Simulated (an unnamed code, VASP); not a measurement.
HfC in VASP and in the unnamed code

POSCAR

```
HfC
1.0
    0.0000000000      2.3250000000      2.3250000000
    2.3250000000      0.0000000000      2.3250000000
    2.3250000000      2.3250000000      0.0000000000
Hf C
1 1
Direct
    0.5000000000      0.5000000000      0.5000000000
    0.0000000000      0.0000000000      0.0000000000
```

The input INCAR.step1:

```
SYSTEM = HfC
PREC     = Accurate       ! precision mode
ENCUT    = 520            ! plane-wave cutoff, eV
EDIFF    = 1E-5           ! SCF threshold, eV
ISMEAR   = -1             ! smearing method
SIGMA    = 0.05           ! smearing width, eV
LREAL    = .False.        ! projectors in reciprocal space
LASPH    = .True.         ! aspherical terms in the spheres
NELM     = 60             ! most SCF steps
ALGO     = Normal         ! electronic algorithm
ISIF     = 2              ! what is computed and relaxed
LWAVE    = .True.         ! write WAVECAR
NBANDS   = 14             ! bands
GGA      = PE             ! functional
KPAR     = 2
```

Contents of INCAR.step2:

```
SYSTEM = HfC
PREC     = Accurate       ! precision mode
ENCUT    = 520            ! plane-wave cutoff, eV
EDIFF    = 1E-6           ! SCF threshold, eV
ISMEAR   = -1             ! smearing method
SIGMA    = 0.05           ! smearing width, eV
LREAL    = .False.        ! projectors in reciprocal space
LASPH    = .True.         ! aspherical terms in the spheres
NELM     = 60             ! most SCF steps
ALGO     = Normal         ! electronic algorithm
ISIF     = 2              ! what is computed and relaxed
LWAVE    = .False.        ! write WAVECAR
LCHARG   = .True.         ! write CHGCAR
GGA      = PE             ! functional
LHFCALC  = .True.         ! exact exchange
HFSCREEN = 0.2079         ! screening, 1/A
PRECFOCK = Normal       
LVHAR    = .True.       
NBANDS   = 14             ! bands
ISTART   = 1            
KPAR     = 2
```

File KPOINTS:

```
regular mesh
0
Gamma
  8 8 8
  0 0 0
```

The input input:

```
crystal:
  lattice:
    - [0.0, 2.325, 2.325]
    - [2.325, 0.0, 2.325]
    - [2.325, 2.325, 0.0]
  atoms:
    - { symbol: Hf, position: [0.5, 0.5, 0.5] }
    - { symbol: C, position: [0.0, 0.0, 0.0] }
hamiltonian:
  xc: hse06
  pseudopotentials: { kind: paw }
kpoints:
  mp_grid: { grid: [8, 8, 8] }
  band_path:
    path:
      - [[0.0, 0.0, 0.0], [0.5, 0.0, 0.5], [0.5, 0.25, 0.75], [0.375, 0.375, 0.75], [0.0, 0.0, 0.0], [0.5, 0.5, 0.5], [0.625, 0.25, 0.625], [0.5, 0.25, 0.75], [0.5, 0.5, 0.5], [0.375, 0.375, 0.75]]
      - [[0.625, 0.25, 0.625], [0.5, 0.0, 0.5]]
    npoints: 4
scf:
  occupations: { method: fermi_dirac, width: 0.05 }
  n_extra_bands: 6
output:
  forces: true
  stress: true
  eigenvalues: true
  fatbands: false
```

Alike in both runs: functional HSE06; k mesh 8 × 8 × 8; occupations fermi-dirac, width 0.05 eV; no spin polarisation.

|  | VASP | unnamed code |
| --- | --- | --- |
| version | VASP 6.6.1 | unnamed code |
| potentials or method | VASP PAW PBE potentials, release 64 (Hf_pv, C) | unnamed-code PAW |
| plane-wave cutoff (eV) | 520 | 420 |
| valence electrons in the cell | 14 | 30 |
| task | single point | band structure |

The unnamed code gave:

- gap on the k mesh at the Fermi level (eV): none
- pressure (GPa): -1.3

What did VASP give for the same quantities?

gap on the k mesh at the Fermi level (eV): none; pressure (GPa): -4.2.

A gap of «none» marks a metal or a gap that the smearing closes. VASP's potentials hold 14 valence electrons a cell and the unnamed code's 30, so a difference there can come from the potentials and not from the codes.

Spin-orbit coupling is off throughout.

How long it took:

|  | VASP | unnamed code |
| --- | --- | --- |
| wall time | not given | 93 s |
| run on | 2 cores (one MPI rank each) | 2 threads |
| processor | Intel Xeon Platinum 8488C (Sapphire Rapids) | AMD EPYC 7R13 (Zen 3) |
| GPUs | none | 1 NVIDIA H100 GPU |
| launch command | `mpirun -np 2 vasp_std > vasp.out` | not recorded |

Each time is that of a single run on a host shared with other jobs, which can slow it. A time includes anything else that the run computed. The unnamed code was a development build. These times show the scale of the cost.
